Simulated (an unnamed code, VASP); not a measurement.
Two plane-wave programs on BiTe

Contents of POSCAR:

```
BiTe
1.0
    3.9163416191      0.0000000000      0.0000000000
    0.0000000000      3.9163416191      0.0000000000
    0.0000000000      0.0000000000      3.9163416191
Bi Te
1 1
Direct
    0.0000000000      0.0000000000      0.0000000000
    0.5000000000      0.5000000000      0.5000000000
```

The input INCAR.step1:

```
ALGO = Normal ; EDIFF = 1E-4
ENCUT = 520 ; GGA = PE
ISMEAR = 0 ; LASPH = T
LCHARG = F ; LREAL = F
LWAVE = T ; NBANDS = 18
NELM = 60 ; PREC = Accurate
SIGMA = 0.05
```

INCAR.step2

```
ALGO = Normal ; EDIFF = 1E-7
ENCUT = 520 ; ISIF = 2
ISMEAR = 0 ; ISTART = 1
LASPH = T ; LCHARG = F
LMIXTAU = T ; LREAL = F
LWAVE = F ; METAGGA = R2SCAN
NBANDS = 18 ; NELM = 60
PREC = Accurate ; SIGMA = 0.05
```

The input KPOINTS:

```
k-points
0
Gamma
  10 10 10
```

Input for the unnamed code:

```yaml
crystal:
  lattice:
    - [3.9163416191, 0.0, 0.0]
    - [0.0, 3.9163416191, 0.0]
    - [0.0, 0.0, 3.9163416191]
  atoms:
    - { symbol: Bi, position: [0.0, 0.0, 0.0] }
    - { symbol: Te, position: [0.5, 0.5, 0.5] }
basis:
  ecutwfc: 500
  ecutrho_ratio: 4
kpoints:
  mp_grid: { grid: [10, 10, 10] }
hamiltonian:
  xc: r2scan
scf:
  occupations: { method: gaussian, width: 0.05 }
output:
  forces: true
  stress: true
  eigenvalues: true
```

Alike in both runs: task single point; functional r2SCAN; k mesh 10 × 10 × 10; occupations gaussian, width 0.05 eV; no spin polarisation.

|  | VASP | unnamed code |
| --- | --- | --- |
| version | VASP 6.6.1 | unnamed code |
| potentials or method | VASP PAW PBE potentials, release 64 (Bi_d, Te) | scalar-relativistic, plane waves, PAW |
| plane-wave cutoff (eV) | 520 | 500 |
| valence electrons in the cell | 21 | 31 |

```csv
,VASP,unnamed code,unnamed code less VASP
gap on the k mesh at the Fermi level (eV),none,none,-
pressure (GPa),-0.6,-0.6,+0.01
```

VASP's potentials were made for PBE, not for r2SCAN. A gap of «none» marks a metal or a gap that the smearing closes. VASP's potentials hold 21 valence electrons a cell and the unnamed code's 31, so a difference there can come from the potentials and not from the codes.

Neither program's run includes spin-orbit coupling.

How long it took:

|  | unnamed code | VASP |
| --- | --- | --- |
| wall time | 4 s | not given |
| run on | 2 threads | 1 core |
| processor | Arm Neoverse V2 | AMD EPYC 7R13 (Zen 3) |
| launch command | `dft run input.yaml --threads 2 --pin off --max-ram 2662MiB --backend cpu --events-out ev --progress --plain --runs-dir out` | `mpirun -np 1 vasp_std > vasp.out` |

Each time is that of a single run on a shared host, so it is rough. A run may also have computed things that aren't shown. The unnamed code was a development build. These times show the scale of the cost.
